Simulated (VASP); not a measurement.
# HfTe2H: single point with PBE+D3(BJ)

Slab: HfTe2H, a slab with vacuum.

```xyz
4
Lattice="3.8655 0.0000 0.0000 -1.9328 3.3476 0.0000 0.0000 0.0000 20.7091" Properties=species:S:1:pos:R:3 pbc="T T T"
Hf    0.0000    0.0000    5.8546
Te    0.0000    2.2318    7.7091
Te    0.0000    2.2318    4.0000
H     0.0000    2.2318    9.9091
```

- Program: VASP 6.6.1
- Task: single point
- Functional: PBE
- Dispersion: D3(BJ)
- Potentials or basis: VASP PAW PBE potentials, release 64 (Hf_pv, Te, H)
- Cutoff: 400 eV
- k mesh: 9 × 9 × 1
- Occupations: gaussian, width 0.05 eV
- Spin: collinear spin, ferromagnetic start
- Starting moments: [0.0, 0.0, 0.0, 1.0] μB
- Dipole correction: yes
- Further INCAR settings: ALGO = Normal; EDIFF = 1e-06; NBANDS = 24; NELMDL = -8

```json
{
  "Largest force": "1.713 eV/Å",
  "Net moment": "0.65 μB per cell",
  "Site moments": "Hf +0.18; Te +0.01, +0.06; H +0.08 μB",
  "Valence electrons inside the program's atomic spheres": "Hf 8.17; Te 3.39, 3.43; H 0.40",
  "Dispersion energy per atom": "-0.246 eV"
}
```

Forces in eV/Å, atoms in the order of the input:
```
Hf   0.000  0.000  0.400
Te   0.000  0.000  0.925
Te   0.000  0.000  0.388
H    0.000  0.000 -1.713
```

Levels at points of the mesh, in eV from the Fermi level:
Spin up:
| k point | band 10 | band 11 | band 12 | band 13 | band 14 | band 15 |
| --- | --- | --- | --- | --- | --- | --- |
| (0.00, 0.00, 0.00) | -0.66 | -0.66 | -0.43 | 1.24 | 2.63 | 2.63 |
Spin down:
```
           k point  band 8  band 9  band 10  band 11  band 12  band 13  band 14  band 15
(0.00, 0.00, 0.00)   -1.52   -1.52    -0.60    -0.60    -0.07     1.52     2.71     2.71
```

Run time: 6.6 min on 1 thread of Intel Xeon 6975P-C (shared host), peak memory 0.46 GiB.

Caveat: spin-orbit coupling is left out, which moves the levels of the heavy elements.
